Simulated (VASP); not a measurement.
# CuO (Cc) in VASP: a series of runs, part 2 of 3

VASP 6.6.1. Earlier steps stand in the parts before.

## 3. Single point, PBEsol

This run uses another cell than the first one, of 9.76 Å³/atom.

Contents of INCAR:

```
SYSTEM = CuO
PREC = Accurate
ENCUT = 1340
EDIFF = 1E-6
ISMEAR = -1
SIGMA = 0.05
LREAL = .FALSE.
LASPH = .TRUE.
NELM = 120
ALGO = Normal
ISIF = 2
LWAVE = .FALSE.
LCHARG = .FALSE.
GGA = PS
NBANDS = 33
GGA_COMPAT = .FALSE.
```

Contents of KPOINTS:

```
regular mesh
0
G
  8 8 5
  0 0 0
```

Contents of POSCAR:

```
CuO
1.0
    2.2977570000     -1.6791320000      0.0000000000
    2.2977570000      1.6791320000      0.0000000000
   -0.8433432681      0.0000000000      5.0594363927
Cu O
2 2
Direct
    0.4968000000      0.0032000000      0.5000000000
    0.0032000000      0.4968000000      0.0000000000
    0.4056000000      0.5714000000      0.7537000000
    0.5714000000      0.4056000000      0.2537000000
```

Potentials or basis: VASP PAW PBE potentials, release 64 (Cu_sv_GW, O_h).

Command:

```console
> cat potpaw_PBE.64/Cu_sv_GW/POTCAR potpaw_PBE.64/O_h/POTCAR > POTCAR
> mpirun -np 1 vasp_std > vasp.out
```

It took 7.9 min on 1 thread of Intel Xeon Platinum 8375C at 2.90GHz (Ice Lake), shared host; peak memory 0.62 GiB.

The run converged. Its results:

| Item | Value |
| --- | --- |
| Free energy | -21.4749 eV |
| Pressure | 3.9 GPa |
| Largest force | 0.817 eV/Å |
| Band gap on the k mesh | zero (bands 25 and 26 overlap by 0.46 eV) |

Forces in eV/Å, atoms in the order of the input:
```
Cu  -0.672 -0.379  0.269
Cu  -0.672  0.379  0.269
O    0.672 -0.315 -0.269
O    0.672  0.315 -0.269
```

Stress tensor (GPa, compression positive):
```
 4.88  0.00 -1.89
 0.00  5.18  0.00
-1.89  0.00  1.77
```

Levels at points of the mesh, in eV from the Fermi level:
```tsv
k point	band 21	band 22	band 23	band 24	band 25	band 26	band 27	band 28	band 29	band 30
(0.00, 0.00, 0.00)	-2.44	-2.31	-2.24	-1.76	0.21	0.94	1.75	6.00	8.17	13.57
(0.50, 0.00, 0.00)	-2.09	-1.66	-1.55	-1.45	-0.04	0.27	4.57	6.35	7.09	11.24
(0.50, 0.50, 0.00)	-2.24	-2.19	-1.70	-1.23	-0.65	1.14	3.18	7.02	8.41	10.28
```

Caveat: the cell stands under pressure; semilocal functionals underestimate gaps, and a narrow one can read as zero; the PAW data sets were made with another functional, which shifts forces and pressure a little; semilocal functionals often make such compounds metallic where correlation or magnetic order opens a gap, which also shifts bond lengths. With open d or f shells a metallic result of PBEsol can be an artefact of self-interaction; +U or a hybrid may open a gap.

## 4. Single point, PBE0

This run uses another cell than the first one, of 10.16 Å³/atom.

Contents of POSCAR:

```
CuO
1.0
    2.3446500000     -1.7134000000      0.0000000000
    2.3446500000      1.7134000000      0.0000000000
   -0.8605543552      0.0000000000      5.0594363927
Cu O
2 2
Direct
    0.4968000000      0.0032000000      0.5000000000
    0.0032000000      0.4968000000      0.0000000000
    0.4056000000      0.5714000000      0.7537000000
    0.5714000000      0.4056000000      0.2537000000
```

Contents of INCAR.step1:

```
SYSTEM = CuO
PREC = Accurate
ENCUT = 520
EDIFF = 1E-5
ISMEAR = -1
SIGMA = 0.05
LREAL = .FALSE.
LASPH = .TRUE.
NELM = 100
ALGO = Normal
ISIF = 2
LWAVE = .TRUE.
LCHARG = .FALSE.
GGA = PE
NBANDS = 25
KPAR = 4
```

Contents of INCAR.step2:

```
SYSTEM = CuO
PREC = Accurate
ENCUT = 520
EDIFF = 1E-7
ISMEAR = -1
SIGMA = 0.05
LREAL = .FALSE.
LASPH = .TRUE.
NELM = 100
ALGO = Normal
ISIF = 2
LWAVE = .FALSE.
LCHARG = .FALSE.
GGA = PE
LHFCALC = .TRUE.
AEXX = 0.25
PRECFOCK = Normal
ISTART = 1
NBANDS = 25
KPAR = 4
```

Contents of KPOINTS:

```
Automatic mesh
0
G
  6 6 4
  0 0 0
```

Potentials or basis: VASP PAW PBE potentials, release 64 (Cu, O).

Command:

```console
> cat potpaw_PBE.64/Cu/POTCAR potpaw_PBE.64/O/POTCAR > POTCAR
> cp INCAR.step1 INCAR
> mpirun -np 4 vasp_std > vasp.out
> cp INCAR.step2 INCAR
> mpirun -np 4 vasp_std > vasp.out
```

It took 2.1 h on 4 MPI ranks of Intel Xeon Platinum 8259CL at 2.50GHz (Skylake/Cascade Lake), shared host; peak memory 0.21 GiB.

It converged, with:

```yaml
Free_energy: -24.3034 eV
Pressure: 0.6 GPa
Largest_force: 0.726 eV/Å
Band_gap_on_the_k_mesh: zero (bands 17 and 18 overlap by 1.49 eV)
```

Forces on the atoms (eV/Å):
```
Cu  -0.577 -0.372  0.234
Cu  -0.577  0.372  0.234
O    0.577 -0.305 -0.234
O    0.577  0.305 -0.234
```

Stress tensor (GPa, compression positive):
```
 1.27  0.00 -1.29
 0.00  1.57  0.00
-1.29  0.00 -0.93
```

Levels at points of the mesh, in eV from the Fermi level:
```csv
k point,band 13,band 14,band 15,band 16,band 17,band 18,band 19,band 20,band 21,band 22
"(0.00, 0.00, 0.00)",-4.07,-3.94,-3.49,-3.42,0.44,1.70,2.98,7.49,10.12,15.19
"(0.50, 0.00, 0.00)",-4.02,-3.34,-3.09,-2.85,0.00,0.92,6.39,7.95,8.78,12.99
"(0.50, 0.50, 0.00)",-4.14,-3.98,-2.92,-2.76,-1.77,1.95,4.69,8.78,10.28,12.13
"(0.00, 0.00, 0.50)",-3.99,-3.99,-2.88,-2.88,0.80,0.80,5.35,5.35,13.49,13.49
"(0.50, 0.00, 0.50)",-4.12,-4.00,-3.39,-3.32,-0.67,1.42,6.59,8.34,9.72,10.49
"(0.50, 0.50, 0.50)",-3.36,-3.36,-2.88,-2.88,-0.69,-0.69,6.64,6.64,10.94,10.94
```

Caveat: the k points lie up to 0.38 Å⁻¹ apart, too coarse for converged energies and pressures of a metal; the PAW data sets were made with another functional, which shifts forces and pressure a little.

## 5. Single point, LDA

This run uses another cell than the first one, of 10.37 Å³/atom.

Contents of INCAR:

```
SYSTEM = CuO
ALGO = Normal ; EDIFF = 1E-6
ENCUT = 820 ; GGA_COMPAT = .FALSE.
ISIF = 2 ; ISMEAR = -1
LASPH = .TRUE. ; LCHARG = .FALSE.
LREAL = .FALSE. ; LWAVE = .FALSE.
NBANDS = 33 ; NELM = 120
PREC = Accurate ; SIGMA = 0.05
```

Contents of KPOINTS:

```
k-points
0
G
  10 10 5
  0 0 0
```

Contents of POSCAR:

```
CuO
1.0
    2.3601779360     -1.7247473506      0.0000000000
    2.3601779360      1.7247473506      0.0000000000
   -0.8662535568      0.0000000000      5.0929435705
Cu O
2 2
Direct
    0.4968000000      0.0032000000      0.5000000000
    0.0032000000      0.4968000000      0.0000000000
    0.4056000000      0.5714000000      0.7537000000
    0.5714000000      0.4056000000      0.2537000000
```

Potentials or basis: VASP PAW LDA potentials, release 64 (Cu_sv_GW, O).

Command:

```console
> cat potpaw_LDA.64/Cu_sv_GW/POTCAR potpaw_LDA.64/O/POTCAR > POTCAR
> mpirun -np 1 vasp_std > vasp.out
```

OUTCAR:

```text
SYSTEM = CuO
   EDIFF = 1E-6
   ENCUT = 820
   ISIF = 2
   ISMEAR = -1
   LASPH = .TRUE.
   LREAL = .FALSE.
   NELM = 120
   PREC = Accurate

 ion  position               nearest neighbor table
   1  0.497  0.003  0.500-   4 1.92   3 1.95   4 1.99   3 2.03
   2  0.003  0.497  0.000-   3 1.92   4 1.95   3 1.99   4 2.03
   3  0.406  0.571  0.754-   2 1.92   1 1.95   2 1.99   1 2.03
   4  0.571  0.406  0.254-   1 1.92   2 1.95   1 1.99   2 2.03

  LATTYP: Found a base centered monoclinic cell.
 ALAT       =     4.7203558720
 B/A-ratio  =     0.7307700510
 C/A-ratio  =     1.0944277397
 COS(beta)  =    -0.1676807457

  Lattice vectors:

 A1 = (   2.3601779360,  -1.7247473506,   0.0000000000)
 A2 = (   2.3601779360,   1.7247473506,   0.0000000000)
 A3 = (  -0.8662535568,   0.0000000000,   5.0929435705)

Analysis of symmetry for initial positions (statically):
=====================================================================
 Subroutine PRICEL returns:
 Original cell was already a primitive cell.

 Routine SETGRP: Setting up the symmetry group for a
 base centered monoclinic supercell.

 Subroutine GETGRP returns: Found  2 space group operations
 (whereof  1 operations were pure point group operations)
 out of a pool of  4 trial point group operations.

The static configuration has the point symmetry C_1 .
 The point group associated with its full space group is C_1h.

Analysis of symmetry for dynamics (positions and initial velocities):
=====================================================================
 Subroutine PRICEL returns:
 Original cell was already a primitive cell.

 Routine SETGRP: Setting up the symmetry group for a
 base centered monoclinic supercell.

 Subroutine GETGRP returns: Found  2 space group operations
 (whereof  1 operations were pure point group operations)
 out of a pool of  4 trial point group operations.

The dynamic configuration has the point symmetry C_1 .
 The point group associated with its full space group is C_1h.

 Subroutine INISYM returns: Found  2 space group operations
 (whereof  1 operations are pure point group operations),
 and found     1 'primitive' translations

----------------------------------------------------------------------------------------

                                     Primitive cell

  volume of cell :      41.4638

  direct lattice vectors                    reciprocal lattice vectors
     2.360177936 -1.724747351  0.000000000     0.211848434 -0.289897532  0.036033083
     2.360177936  1.724747351  0.000000000     0.211848434  0.289897532  0.036033083
    -0.866253557  0.000000000  5.092943571     0.000000000  0.000000000  0.196350104

  length of vectors
     2.923216262  2.923216262  5.166088408     0.360858312  0.360858312  0.196350104

  position of ions in fractional coordinates (direct lattice)
     0.496800000  0.003200000  0.500000000
     0.003200000  0.496800000  0.000000000
     0.405600000  0.571400000  0.753700000
     0.571400000  0.405600000  0.253700000

  ion indices of the primitive-cell ions
   primitive index   ion index
                 1           1
                 2           2
                 3           3
                 4           4

----------------------------------------------------------------------------------------

[... 23 lines left out ...]

 Following reciprocal coordinates:
            Coordinates               Weight
  0.000000  0.000000  0.000000      1.000000
  0.100000 -0.000000  0.000000      4.000000
  0.200000 -0.000000  0.000000      4.000000
  0.300000  0.000000  0.000000      4.000000
  0.400000 -0.000000  0.000000      4.000000
  0.500000  0.000000  0.000000      2.000000
[... 16 lines left out ...]
  0.300000  0.300000  0.000000      2.000000
  0.400000  0.300000  0.000000      4.000000
 [... further k-points ...]
   k-points           NKPTS =    141   k-points in BZ     NKDIM =    141   number of bands    NBANDS=     33
   number of dos      NEDOS =    301   number of ions     NIONS =      4
   total plane-waves  NPLWV =  37632
   dimension x,y,z NGX =    28 NGY =   28 NGZ =   48
   dimension x,y,z NGXF=    56 NGYF=   56 NGZF=   96
   ions per type =               2   2
   NGX,Y,Z   is equivalent  to a cutoff of  15.92, 15.92, 15.45 a.u.
   NGXF,Y,Z  is equivalent  to a cutoff of  31.85, 31.85, 30.89 a.u.
 SYSTEM =  CuO
   PREC   = accura    normal or accurate (medium, high low for compatibility)
   ISTART =      0    job   : 0-new  1-cont  2-samecut
   ICHARG =      2    charge: 1-file 2-atom 10-const
   ISPIN  =      1    spin polarized calculation?
   LNONCOLLINEAR =      F non collinear calculations
   LSORBIT =      F    spin-orbit coupling
   LASPH  =      T    aspherical Exc in radial PAW
   ENCUT  =  820.0 eV  60.27 Ry    7.76 a.u.   6.83  6.83 12.06*2*pi/ulx,y,z
   NELM   =    120;   NELMIN=  2; NELMDL= -5     # of ELM steps
   EDIFF  = 0.1E-05   stopping-criterion for ELM
   LREAL  =      F    real-space projection
   EDIFFG = 0.1E-04   stopping-criterion for IOM
   NSW    =      0    number of steps for IOM
   IBRION =     -1    ionic relax: 0-MD 1-quasi-New 2-CG
   NFREE  =      0    steps in history (QN), initial steepest desc. (CG)
   ISIF   =      2    stress and relaxation
   ISYM   =      2    0-nonsym 1-usesym 2-fastsym
   POTIM  = 0.5000    time-step for ionic-motion
   TEBEG  =    0.0;   TEEND  =   0.0 temperature during run
   PSTRESS=    0.0 pullay stress
   NELECT =      50.0000    total number of electrons
   NUPDOWN=      -1.0000    fix difference up-down
   EMIN   =  10.00;   EMAX   =-10.00  energy-range for DOS
   EFERMI =   0.00;   METHOD = LEGACY
   ISMEAR =    -1;   SIGMA  =   0.05  broadening in eV -4-tet -1-fermi 0-gaus
   EFERMI_NEDOS =   21; number of points for ismear=-14 and -15
   IALGO  =     38    algorithm
   IMIX   =      4    mixing-type and parameters
     AMIX     =   0.40;   BMIX     =  1.00
     AMIX_MAG =   1.60;   BMIX_MAG =  1.00
  volume/ion in A,a.u.               =      10.37        69.95
  Fermi-wavevector in a.u.,A,eV,Ry     =   1.742509  3.292865 41.311901  3.036339
  Thomas-Fermi vector in A             =   2.814761
   LORBIT       =      0    0 simple, 1 ext, 2 COOP (PROOUT), +10 PAW based schemes
   GGA     = CA    functional components
   LHFCALC =     F    Hartree Fock is set to
   AEXX    =    0.0000 exact exchange contribution
   IVDW    =     0    specifies the selected vdW correction
   LEPSILON=     F    determine dielectric tensor
   LRPA    =     F    only Hartree local field effects (RPA)
 non-spin polarized calculation
  energy-cutoff  :      820.00
  volume of cell :       41.46
 maximum number of plane-waves:      2229
   NGX = 13   NGY = 13   NGZ = 25

 number of electron      49.9999990 magnetization

 Free energy of the ion-electron system (eV)
  ---------------------------------------------------
  ext. energy  EPLUGINS =         0.00000000
  ---------------------------------------------------
  free energy    TOTEN  =       -23.37682783 eV

  energy without entropy =      -23.35732247  energy(sigma->0) =      -23.36707515

 E-fermi :   5.0128     XC(G=0): -12.7165

 val. band max:        4.9930387018   @ k =  -0.2000   0.0000   0.2000
 cond. band min:       5.0144680057   @ k =  -0.4000   0.2000   0.4000
 fundamental gap:      0.0214293039
 Fermi energy:         5.0128246639

 k-point     1 :       0.0000    0.0000    0.0000
  band No.  band energies     occupation
      1    -106.3981      2.00000
      2    -106.3975      2.00000
      3     -64.5101      2.00000
      4     -64.5098      2.00000
      5     -64.4822      2.00000
      6     -64.4735      2.00000
[... 853 lines left out ...]
     32      18.0307      0.00000
     33      19.1683      0.00000

 [... further k-points ...]

------------------------ aborting loop because EDIFF is reached ----------------------------------------

  FORCE on cell =-STRESS in cart. coord.  units (eV):
  Direction    XX          YY          ZZ          XY          YZ          ZX
  --------------------------------------------------------------------------------------
  -------------------------------------------------------------------------------------
  Total       -3.5952800     -2.2548957     -4.1403071      0.0000000      0.0000000      0.0458988
  in kB     -138.9230192    -87.1300481   -159.9830780      0.0000000      0.0000000      1.7735462
  external PRESSURE =    -128.6787151 kB  Pullay stress =       0.0000000 kB

 VOLUME and BASIS-vectors are now :
 -----------------------------------------------------------------------------
  energy-cutoff  :      820.00
  volume of cell :       41.46
      direct lattice vectors                 reciprocal lattice vectors
     2.360177936 -1.724747351  0.000000000     0.211848434 -0.289897532  0.036033083
     2.360177936  1.724747351  0.000000000     0.211848434  0.289897532  0.036033083
    -0.866253557  0.000000000  5.092943571     0.000000000  0.000000000  0.196350104

 POSITION                                       TOTAL-FORCE (eV/Angst)
 -----------------------------------------------------------------------------------
      0.74696     -0.85134      2.54647        -0.536395     -0.269957      0.198089
      1.18009      0.85134      0.00000        -0.536395      0.269957      0.198089
      1.65300      0.28596      3.83855         0.536395     -0.544407     -0.198089
      2.08613     -0.28596      1.29208         0.536395      0.544407     -0.198089
 -----------------------------------------------------------------------------------
    total drift:                               -0.001318      0.000000      0.000626

  FREE ENERGIE OF THE ION-ELECTRON SYSTEM (eV)
  ---------------------------------------------------
  free  energy   TOTEN  =       -23.3768278274 eV

  energy  without entropy=      -23.3573224691  energy(sigma->0) =      -23.36707515
```

stdout:

```text
POSCAR found type information on POSCAR CuO
 POSCAR found :  2 types and       4 ions
 scaLAPACK will be used
 LDA part: xc-table for (Slater(with rela. corr.)+CA(PZ))
 , standard interpolation
 POSCAR, INCAR and KPOINTS ok, starting setup
 FFT: planning ... GRIDC
 FFT: planning ... GRID_SOFT
 FFT: planning ... GRID
 WAVECAR not read
 entering main loop
```

It took 6.7 min on 1 thread of Intel Xeon Platinum 8259CL at 2.50GHz (Skylake/Cascade Lake), shared host; peak memory 0.44 GiB.

What came out:

* Free energy: -23.3768 eV
* Pressure: -12.9 GPa
* Largest force: 0.790 eV/Å
* Band gap on the k mesh: zero (bands 25 and 26 overlap by 0.60 eV)

Forces in eV/Å, atoms in the order of the input:
```
Cu  -0.536 -0.270  0.198
Cu  -0.536  0.270  0.198
O    0.536 -0.544 -0.198
O    0.536  0.544 -0.198
```

Caveat: the stress differs along the axes, from -16 to -9 GPa; semilocal functionals often make such compounds metallic where correlation or magnetic order opens a gap, which also shifts bond lengths.

[end of part 2 of 3]

The gap in the log of VASP goes by the Fermi energy; the results here count the filled bands.